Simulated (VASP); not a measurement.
PaS, 2 atoms in the cell. The structure is cubic, space group Pm-3m (No. 221). The conventional cell has a = 3.398 Å, b = 3.398 Å, c = 3.398 Å, α = 90.00°, β = 90.00°, γ = 90.00°. Pa (site symmetry m-3m) has 8 S at 2.94 Å and 6 Pa at 3.40 Å within 3.9 Å. S (site symmetry m-3m) has 8 Pa at 2.94 Å and 6 S at 3.40 Å within 3.9 Å. 

- Program: VASP 6.6.1
- Task: single point
- Functional: PBE
- Potentials or basis: VASP PAW PBE potentials, release 64 (Pa, S)
- Cutoff: 520 eV
- k mesh: 10 × 10 × 10
- Occupations: gaussian, width 0.05 eV
- Spin: collinear spin
- Starting moments: [0.05, 0.0] μB
- Dipole correction: no
- Further INCAR settings: ALGO = Fast; EDIFF = 1e-06; NBANDS = 20

Potentials or basis: VASP PAW PBE potentials, release 64 (Pa, S).

Command:

```bash
$ cat potpaw_PBE.64/Pa/POTCAR potpaw_PBE.64/S/POTCAR > POTCAR
$ mpirun -np 1 vasp_std > vasp.out
```

Hardware: 1 thread of Intel(R) Xeon(R) Platinum 8259CL CPU @ 2.50GHz (Skylake/Cascade Lake) (shared host).

Question: How long does it take, and how much memory?

Answer: Wall time 2 min on 1 thread of Intel(R) Xeon(R) Platinum 8259CL CPU @ 2.50GHz (Skylake/Cascade Lake), with other jobs on the host, peak memory 0.23 GiB. Counts: scf iterations 20, k points 56.
